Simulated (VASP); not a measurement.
Input of a VASP 6.6.1 run:

The input INCAR:

```
SYSTEM = SiSbS3
PREC = Accurate
ENCUT = 500
EDIFF = 1E-7
ISMEAR = 0
SIGMA = 0.2
LREAL = .FALSE.
LASPH = .TRUE.
NELM = 120
ALGO = Normal
ISIF = 3
LWAVE = .FALSE.
LCHARG = .FALSE.
GGA = PE
IBRION = 2
NSW = 36
EDIFFG = -0.08
GGA_COMPAT = .FALSE.
NELMIN = 4
```

KPOINTS

```
Automatic mesh
0
G
  3 3 3
  0 0 0
```

Contents of POSCAR:

```
SiSbS3
1.0
    5.1052088300      0.0000000000      0.0000000000
    0.0000000000      5.1052088300      0.0000000000
    0.0000000000      0.0000000000      5.1052088300
Si Sb S
1 1 3
Direct
    0.5000000000      0.5000000000      0.5000000000
    0.0000000000      0.0000000000      0.0000000000
    0.5000000000      0.0000000000      0.0000000000
    0.0000000000      0.0000000000      0.5000000000
    0.0000000000      0.5000000000      0.0000000000
```

Potentials or basis: VASP PAW PBE potentials, release 64 (Si, Sb, S).

Launch:

```console
$ cat potpaw_PBE.64/Si/POTCAR potpaw_PBE.64/Sb/POTCAR potpaw_PBE.64/S/POTCAR > POTCAR
$ mpirun -np 1 vasp_std > vasp.out
```

Problem. Estimate the space group after relaxing (to 0.1 Å).

Solution. Pm-3m (No. 221).

Problem. What does it give for the relaxed volume?

Solution. 25.40 Å³/atom.

Problem. Predict the relaxed cell.

Solution. a = 5.026 Å, b = 5.026 Å, c = 5.026 Å, α = 90.00°, β = 90.00°, γ = 90.00°.

Problem. Estimate the band gap on the k mesh.

Solution. Zero (an odd number of electrons rules out a gap without spin polarisation).

Step by step:
```
step  energy change (eV)  largest force (eV/Å)  pressure (GPa)  volume (Å³)
   1              0.0000                0.0000           -1.93       133.06
   2             -0.0391                0.0000           -0.06       126.99
```

Caveat: the k points lie up to 0.42 Å⁻¹ apart in the final cell, too coarse for converged energies and pressures of a metal; spin-orbit coupling is left out, which moves the levels of the heavy elements; an odd number of electrons without spin polarisation forces a metal; a magnetic or distorted state may lie lower.

The PBE cell relaxation behind this (5 atoms in its input) took 20 s (wall time) on one MPI rank of Intel Xeon 8481C. The host was shared, so the time is rough.
